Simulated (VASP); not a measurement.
# Co (P6_3/mmc) in VASP: single point with PBE

Aim: the single point of Co with PBE.

Everything below comes from runs of VASP 6.6.1. Logs are shortened: lines on timing, memory, paths and dates and some standing lists are left out, and cuts for length are marked.

### Step 1. The cell of the first run

Symmetry: P6_3/mmc, No. 194, hexagonal system. Conventional cell: a = 2.471 Å, b = 2.471 Å, c = 8.088 Å, α = 90.00°, β = 90.00°, γ = 120.00°. Co (site symmetry -3m) has 12 Co at 2.47 Å within 3.3 Å. Co (site symmetry -6m2) has 12 Co at 2.47 Å within 3.3 Å.

### Step 2. Single point, PBE, non-collinear spin, typed start

INCAR

```
SYSTEM = Co
ALGO     = Normal         ! electronic algorithm
EDIFF    = 1E-6           ! SCF threshold, eV
ENCUT    = 600            ! plane-wave cutoff, eV
GGA      = PE             ! functional
GGA_COMPAT= .FALSE.      
ISIF     = 2              ! what is computed and relaxed
ISMEAR   = -1             ! smearing method
KPAR     = 4            
LASPH    = .TRUE.         ! aspherical terms in the spheres
LCHARG   = .TRUE.         ! write CHGCAR
LMAXMIX  = 4              ! l up to which the mixer works
LNONCOLLINEAR= .TRUE.         ! non-collinear magnetism
LORBIT   = 11             ! projections on sites
LREAL    = .FALSE.        ! projectors in reciprocal space
LVHAR    = .TRUE.       
LWAVE    = .FALSE.        ! write WAVECAR
MAGMOM   = 0.981 0.981 0.981 0.981 -0.981 -0.981 -0.981 0.981 -0.981 -0.981 -0.981 0.981 ! initial moments
NBANDS   = 50             ! bands
NELM     = 200            ! most SCF steps
PREC     = Accurate       ! precision mode
SIGMA    = 0.05           ! smearing width, eV
```

KPOINTS

```
k-points
0
G
  13 13 4
  0 0 0
```

POSCAR

```
Co
1.0
    2.4705617809      0.0000000000      0.0000000000
   -1.2352808905      2.1395692639      0.0000000000
    0.0000000000      0.0000000000      8.0882338000
Co
4
Direct
    0.0000000000      0.0000000000      0.0000000000
    0.3333333333      0.6666666667      0.2500000000
    0.0000000000      0.0000000000      0.5000000000
    0.6666666667      0.3333333333      0.7500000000
```

Potentials or basis: VASP PAW PBE potentials, release 64 (Co).

Run with:

```console
cat potpaw_PBE.64/Co/POTCAR > POTCAR
mpirun -np 4 vasp_ncl > vasp.out
```

OUTCAR:

```text
SYSTEM = Co
   EDIFF = 1E-6
   ENCUT = 600
   GGA = PE
   ISIF = 2
   ISMEAR = -1
   LASPH = .TRUE.
   LNONCOLLINEAR = .TRUE.
   LORBIT = 11
   LREAL = .FALSE.
   NELM = 200
   PREC = Accurate

 ion  position               nearest neighbor table
   1  0.000  0.000  0.000-   2 2.47   4 2.47   4 2.47   2 2.47   4 2.47   2 2.47
   2  0.333  0.667  0.250-   1 2.47   3 2.47   1 2.47   3 2.47   1 2.47   3 2.47
   3  0.000  0.000  0.500-   2 2.47   4 2.47   4 2.47   2 2.47   4 2.47   2 2.47
   4  0.667  0.333  0.750-   1 2.47   3 2.47   1 2.47   3 2.47   1 2.47   3 2.47

  LATTYP: Found a hexagonal cell.
 ALAT       =     2.4705617809
 C/A-ratio  =     3.2738439745

  Lattice vectors:

 A1 = (   2.4705617809,   0.0000000000,   0.0000000000)
 A2 = (  -1.2352808905,   2.1395692639,   0.0000000000)
 A3 = (   0.0000000000,   0.0000000000,   8.0882338000)

Analysis of symmetry for initial positions (statically):
=====================================================================
 Subroutine PRICEL returns:
 Original cell was already a primitive cell.

 Routine SETGRP: Setting up the symmetry group for a
 hexagonal supercell.

 Subroutine GETGRP returns: Found 24 space group operations
 (whereof 12 operations were pure point group operations)
 out of a pool of 24 trial point group operations.

The static configuration has the point symmetry D_3d.
 The point group associated with its full space group is D_6h.

Analysis of symmetry for dynamics (positions and initial velocities):
=====================================================================
 Subroutine PRICEL returns:
 Original cell was already a primitive cell.

 Routine SETGRP: Setting up the symmetry group for a
 hexagonal supercell.

 Subroutine GETGRP returns: Found 24 space group operations
 (whereof 12 operations were pure point group operations)
 out of a pool of 24 trial point group operations.

The dynamic configuration has the point symmetry D_3d.
 The point group associated with its full space group is D_6h.

Analysis of structural, dynamic, and magnetic symmetry:
=====================================================================
 Subroutine PRICEL returns:
 Original cell was already a primitive cell.

 Routine SETGRP: Setting up the symmetry group for a
 hexagonal supercell.

 Subroutine GETGRP returns: Found  2 space group operations
 (whereof  1 operations were pure point group operations)
[... 148 lines left out ...]

 Free energy of the ion-electron system (eV)
  ---------------------------------------------------
  ext. energy  EPLUGINS =         0.00000000
  ---------------------------------------------------
  free energy    TOTEN  =       -27.62394669 eV

  energy without entropy =      -27.57301634  energy(sigma->0) =      -27.59848152

 E-fermi :  10.5032     XC(G=0): -13.4997

 val. band max:       10.5000817087   @ k =   0.3846  -0.2308   0.2500
 cond. band min:      10.5048361703   @ k =  -0.0769  -0.4615  -0.2500
 fundamental gap:      0.0047544615
 Fermi energy:        10.5031521327

 k-point     1 :       0.0000    0.0000    0.0000
  band No.  band energies     occupation
      1       1.4658      1.00000
      2       1.4659      1.00000
      3       3.7236      1.00000
      4       3.7236      1.00000
      5       3.7419      1.00000
      6       3.7420      1.00000
[... 1213 lines left out ...]
     47      14.1989      0.00000
     48      14.1989      0.00000

 [... further k-points ...]

 [bands above 48 left out]

------------------------ aborting loop because EDIFF is reached ----------------------------------------

  FORCE on cell =-STRESS in cart. coord.  units (eV):
  Direction    XX          YY          ZZ          XY          YZ          ZX
  --------------------------------------------------------------------------------------
  -------------------------------------------------------------------------------------
  Total        0.2018056      0.2017921     -0.1682186     -0.0000000      0.0000000     -0.0000056
  in kB        7.5625447      7.5620383     -6.3038918     -0.0000000      0.0000000     -0.0002094
  external PRESSURE =       2.9402304 kB  Pullay stress =       0.0000000 kB

 VOLUME and BASIS-vectors are now :
 -----------------------------------------------------------------------------
  energy-cutoff  :      600.00
  volume of cell :       42.75
      direct lattice vectors                 reciprocal lattice vectors
     2.470561781  0.000000000  0.000000000     0.404766239  0.233691897  0.000000000
    -1.235280890  2.139569264  0.000000000     0.000000000  0.467383794  0.000000000
     0.000000000  0.000000000  8.088233800     0.000000000  0.000000000  0.123636386

 POSITION                                       TOTAL-FORCE (eV/Angst)
 -----------------------------------------------------------------------------------
      0.00000      0.00000      0.00000        -0.000003     -0.000000      0.000014
     -0.00000      1.42638      2.02206         0.000003      0.000010     -0.000014
      0.00000      0.00000      4.04412        -0.000003      0.000000      0.000014
      1.23528      0.71319      6.06618         0.000003     -0.000010     -0.000014
 -----------------------------------------------------------------------------------
    total drift:                                0.000024     -0.000000     -0.000006

  FREE ENERGIE OF THE ION-ELECTRON SYSTEM (eV)
  ---------------------------------------------------
  free  energy   TOTEN  =       -27.6239466940 eV

  energy  without entropy=      -27.5730163433  energy(sigma->0) =      -27.59848152

 total charge

# of ion       s       p       d       tot
------------------------------------------
    1        0.495   0.532   7.277   8.304
    2        0.495   0.536   7.266   8.297
    3        0.495   0.532   7.277   8.304
    4        0.495   0.536   7.266   8.297
--------------------------------------------------
tot          1.981   2.137  29.086  33.204

 magnetization (x)

# of ion       s       p       d       tot
------------------------------------------
    1       -0.001  -0.007   0.927   0.919
    2       -0.001  -0.009   1.025   1.015
    3        0.001   0.007  -0.927  -0.919
    4        0.001   0.009  -1.025  -1.015
--------------------------------------------------
tot         -0.000  -0.000   0.000   0.000

 magnetization (y)

# of ion       s       p       d       tot
------------------------------------------
    1        0.000   0.000   0.000   0.000
    2       -0.000   0.000  -0.000  -0.000
    3        0.000   0.000   0.000   0.000
    4       -0.000   0.000  -0.000  -0.000
--------------------------------------------------
tot          0.000   0.000  -0.000  -0.000

 magnetization (z)

# of ion       s       p       d       tot
------------------------------------------
    1       -0.001  -0.007   0.927   0.919
    2        0.001   0.009  -1.025  -1.015
    3        0.001   0.007  -0.927  -0.919
    4       -0.001  -0.009   1.025   1.015
--------------------------------------------------
tot          0.000   0.000   0.000   0.000
```

OSZICAR:

```text
N       E                     dE             d eps       ncg     rms          rms(c)
DAV:   1     0.298938215996E+03    0.29894E+03   -0.16625E+04 36520   0.217E+03
DAV:   2    -0.447994044124E+01   -0.30342E+03   -0.29008E+03 36406   0.411E+02
DAV:   3    -0.316031826295E+02   -0.27123E+02   -0.23269E+02 37288   0.162E+02
[... 36 lines left out ...]
DAV:  40    -0.276239477369E+02    0.18099E-06   -0.30564E-05 36842   0.423E-02    0.228E-03
DAV:  41    -0.276239472333E+02    0.50351E-06   -0.17700E-05 36824   0.329E-02    0.163E-03
DAV:  42    -0.276239475611E+02   -0.32773E-06   -0.16507E-05 36800   0.318E-02    0.194E-03
DAV:  43    -0.276239474353E+02    0.12579E-06   -0.17481E-05 36788   0.322E-02    0.183E-03
DAV:  44    -0.276239468678E+02    0.56748E-06   -0.11508E-05 36762   0.281E-02    0.101E-03
DAV:  45    -0.276239466940E+02    0.17381E-06   -0.44705E-06 36274   0.180E-02
   1 F= -.27623947E+02 E0= -.27598482E+02  d E =-.509304E-01  mag=    -0.0000    -0.0000     0.0000
```

stdout:

```text
POSCAR found type information on POSCAR Co
 POSCAR found :  1 types and       4 ions
 scaLAPACK will be used
 LDA part: xc-table for (Slater+PW92), standard interpolation
 POSCAR, INCAR and KPOINTS ok, starting setup
 FFT: planning ... GRIDC
 FFT: planning ... GRID_SOFT
 FFT: planning ... GRID
 WAVECAR not read
 entering main loop
```

It took 24 min on 4 MPI ranks of Intel Xeon Platinum 8259CL at 2.50GHz (Skylake/Cascade Lake), shared host; peak memory 1.2 GiB.

Results:

* Free energy: -27.6239 eV
* Pressure: 0.3 GPa
* Band gap on the k mesh: zero (bands 36 and 37 overlap by 1.40 eV)
* Net moment: 0.00 μB per cell
* Valence electrons inside the program's atomic spheres: Co 8.30

Stress tensor (GPa, compression positive):
```
 0.76  0.00  0.00
 0.00  0.76  0.00
 0.00  0.00 -0.63
```

Moments on the atoms (μB; x, y, z):
```
Co   0.92  0.00  0.92
Co   1.01  0.00 -1.01
Co  -0.92  0.00 -0.92
Co  -1.01  0.00  1.01
```
